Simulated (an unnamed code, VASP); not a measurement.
## Two plane-wave programs on B27SbN26

```
CELL_PARAMETERS angstrom
0.00000 5.43900 5.43900
5.43900 0.00000 5.43900
5.43900 5.43900 0.00000
ATOMIC_POSITIONS crystal
B 0.98196 0.98196 0.98196
B 0.98196 0.98196 0.38746
B 0.00114 0.00114 0.66553
B 0.98196 0.38746 0.98196
B 0.99917 0.33444 0.33444
B 0.99917 0.33444 0.66528
B 0.00114 0.66553 0.00114
B 0.99917 0.66528 0.33444
B 0.00114 0.66553 0.66553
B 0.38746 0.98196 0.98196
B 0.33444 0.99917 0.33444
B 0.33444 0.99917 0.66528
B 0.33444 0.33444 0.99917
B 0.33333 0.33333 0.33333
B 0.33444 0.33444 0.66528
B 0.33444 0.66528 0.99917
B 0.33444 0.66528 0.33444
B 0.33281 0.66684 0.66684
B 0.66553 0.00114 0.00114
B 0.66528 0.99917 0.33444
B 0.66553 0.00114 0.66553
B 0.66528 0.33444 0.99917
B 0.66528 0.33444 0.33444
B 0.66684 0.33281 0.66684
B 0.66553 0.66553 0.00114
B 0.66684 0.66684 0.33281
B 0.66684 0.66684 0.66684
Sb 0.08333 0.08333 0.08333
N 0.08292 0.08292 0.42647
N 0.08292 0.08292 0.74102
N 0.08292 0.42647 0.08292
N 0.08314 0.41673 0.41673
N 0.08292 0.42647 0.74102
N 0.08292 0.74102 0.08292
N 0.08292 0.74102 0.42647
N 0.08408 0.74975 0.74975
N 0.42647 0.08292 0.08292
N 0.41673 0.08314 0.41673
N 0.42647 0.08292 0.74102
N 0.41673 0.41673 0.08314
N 0.41673 0.41673 0.41673
N 0.41682 0.41682 0.74985
N 0.42647 0.74102 0.08292
N 0.41682 0.74985 0.41682
N 0.41682 0.74985 0.74985
N 0.74102 0.08292 0.08292
N 0.74102 0.08292 0.42647
N 0.74975 0.08408 0.74975
N 0.74102 0.42647 0.08292
N 0.74985 0.41682 0.41682
N 0.74985 0.41682 0.74985
N 0.74975 0.74975 0.08408
N 0.74985 0.74985 0.41682
N 0.74975 0.74975 0.74975
```

Alike in both runs: functional PBE; k mesh 3 × 3 × 3; occupations fermi-dirac, width 0.01 eV; no spin polarisation.

The unnamed code relaxed the structure, and its values are those at the end. VASP's run is a single point on that final structure, the one shown.

```csv
,VASP,unnamed code
version,VASP 6.6.1,unnamed code
potentials or method,"VASP PAW PBE potentials, release 64 (B, Sb, N)","plane-wave PAW, scalar-relativistic"
plane-wave cutoff (eV),520,420
valence electrons in the cell,216,226
```

The unnamed code gave:

| Quantity | Value |
| --- | --- |
| gap on the k mesh at the Fermi level (eV) | 2.14 |
| pressure (GPa) | 23.7 |
| rms of the force components (eV/Å) | 0.003 |

Task: Estimate VASP's values.

Result: gap on the k mesh at the Fermi level (eV): 2.10; pressure (GPa): 24.3; rms of the force components (eV/Å): 0.055.

VASP's potentials hold 216 valence electrons a cell and the unnamed code's 226, so a difference there can come from the potentials and not from the codes. The unnamed code's warnings: stress scf threshold loose.

Neither program's run includes spin-orbit coupling.

Cost of the runs:

- unnamed code: 146 s of wall time on 1 thread of an Arm Neoverse V1, started by `dft run input.yaml --threads 1 --pin off --max-ram 3072MiB --backend cpu --events-out ev --progress --plain --runs-dir out`.

Each run was timed once on a host shared with other jobs, which can slow it. The unnamed code's time covers its whole relaxation, of 5 steps. The unnamed code was a development build. These times show the scale of the cost.
